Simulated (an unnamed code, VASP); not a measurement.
# Two plane-wave programs on C

INCAR

```
SYSTEM = C
  ALGO = Normal
  EDIFF = 1E-6
  ENCUT = 520
  GGA = CA
  ISIF = 2
  ISMEAR = 0
  LASPH = .True.
  LCHARG = .False.
  LREAL = .False.
  LWAVE = .False.
  NBANDS = 26
  NELM = 80
  PREC = Accurate
  SIGMA = 0.05
```

The input KPOINTS:

```
k-points
0
Gamma
  12 12 4
  0 0 0
```

Contents of POSCAR:

```
C
1.0
    2.4896249417      0.0000000000      0.0000000000
   -1.2448124708      2.1560784454      0.0000000000
    0.0000000000      0.0000000000      8.2142660865
C
8
Direct
    0.0000000000      0.0000000000      0.0900147857
    0.0000000000      0.0000000000      0.5900147857
    0.0000000000      0.0000000000      0.4099852143
    0.0000000000      0.0000000000      0.9099852143
    0.3333333333      0.6666666667      0.1578160184
    0.6666666667      0.3333333333      0.6578160184
    0.3333333333      0.6666666667      0.3421839816
    0.6666666667      0.3333333333      0.8421839816
```

Input for the unnamed code:

```yaml
crystal:
  lattice:
    - [2.4896249417, 0.0, 0.0]
    - [-1.2448124708, 2.1560784454, 0.0]
    - [0.0, 0.0, 8.2142660865]
  atoms:
    - { symbol: C, position: [0.0, 0.0, 0.0900147857] }
    - { symbol: C, position: [0.0, 0.0, 0.5900147857] }
    - { symbol: C, position: [0.0, 0.0, 0.4099852143] }
    - { symbol: C, position: [0.0, 0.0, 0.9099852143] }
    - { symbol: C, position: [0.3333333333, 0.6666666667, 0.1578160184] }
    - { symbol: C, position: [0.6666666667, 0.3333333333, 0.6578160184] }
    - { symbol: C, position: [0.3333333333, 0.6666666667, 0.3421839816] }
    - { symbol: C, position: [0.6666666667, 0.3333333333, 0.8421839816] }
basis:
  ecutwfc: 520.0
kpoints:
  mp_grid: { grid: [12, 12, 4] }
hamiltonian:
  xc: lda
  pseudopotentials: { kind: paw, paw: { folder: soft_1 } }
scf:
  occupations: { method: gaussian, width: 0.05 }
output:
  forces: true
  stress: true
  eigenvalues: true
```

Change from the starting cell: mode 21 frozen in at -0.024 Å, strain +e along z and -e/2 along x and y +0.0000.

Alike in both runs: task single point; functional LDA; k mesh 12 × 12 × 4; occupations gaussian, width 0.05 eV; no spin polarisation.

```csv
,VASP,unnamed code
version,VASP 6.6.1,unnamed code
potentials or method,"VASP PAW LDA potentials, release 64 (C), cutoff 520 eV","scalar-relativistic, plane waves, PAW"
valence electrons in the cell,32,32
```

|  | VASP | unnamed code | unnamed code less VASP |
| --- | --- | --- | --- |
| gap on the k mesh at the Fermi level (eV) | 4.19 | 4.20 | +0.012 |
| least direct gap on the mesh (eV) | 4.62 | 4.62 | 0.000 |
| pressure (GPa) | 2.1 | 0.4 | -1.71 |
| traceless stress, the component that is largest in VASP (GPa) | 3.13 | 2.91 | -0.215 |
| rms of the force components (eV/Å) | 1.023 | 1.019 | -0.0041 |

LDA's correlation is that of Perdew and Zunger in VASP and of Perdew and Wang (1992) in the unnamed code. Atom by atom the forces differ by 0.004 eV/Å (rms over components).

Run times:

- unnamed code: 4.6 s of wall time on 2 threads of an Arm Neoverse N1, started by `dft run input.yaml --threads 2 --pin off --max-ram 4096MiB --backend cpu --events-out ev --progress --plain --runs-dir out`.

Each time is that of a single run on a host shared with other jobs, which can slow it. A time includes anything else that the run computed. The unnamed code was a development build.
